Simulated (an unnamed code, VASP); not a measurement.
## B5W2: VASP beside the unnamed code

```
B W
1.0
     1.54713    0.89324    7.13230
    -1.54713    0.89324    7.13230
     0.00000   -1.78647    7.13230
B W
5 2
Direct
  0.18491 0.18491 0.18491
  0.81509 0.81509 0.81509
  0.33114 0.33114 0.33114
  0.66886 0.66886 0.66886
  0.50000 0.50000 0.50000
  0.07647 0.07647 0.07647
  0.92353 0.92353 0.92353
```

Alike in both runs: functional PBE; k mesh 9 × 9 × 9; occupations gaussian, width 0.1 eV; no spin polarisation.

The unnamed code relaxed the structure, and its values are those at the end. VASP's run is a single point on that final structure, the one shown.

|  | VASP | unnamed code |
| --- | --- | --- |
| version | VASP 6.6.1 | unnamed code |
| potentials or method | VASP PAW PBE potentials, release 64 (B, W_sv) | scalar-relativistic, plane waves, PAW |
| plane-wave cutoff (eV) | 520 | 420 |
| valence electrons in the cell | 43 | 43 |

The unnamed code gave:

```
gap on the k mesh at the Fermi level (eV) : none
pressure (GPa)                            : 0.1
```

**Question.** Estimate VASP's values.

**Answer.** gap on the k mesh at the Fermi level (eV): none; pressure (GPa): 0.6.

A gap of «none» marks a metal or a gap that the smearing closes.

Spin-orbit coupling is off throughout.

How long it took:

- unnamed code: 23 s of wall time on 2 threads of an Arm Neoverse V1, started by `dft run input.yaml --threads 2 --pin off --max-ram 5632MiB --backend cpu --events-out ev --progress --plain --runs-dir out`.

Each time is that of a single run on a shared host, so it is rough. The unnamed code's time covers its whole relaxation, of 6 steps. The unnamed code was a development build. These times show the scale of the cost.
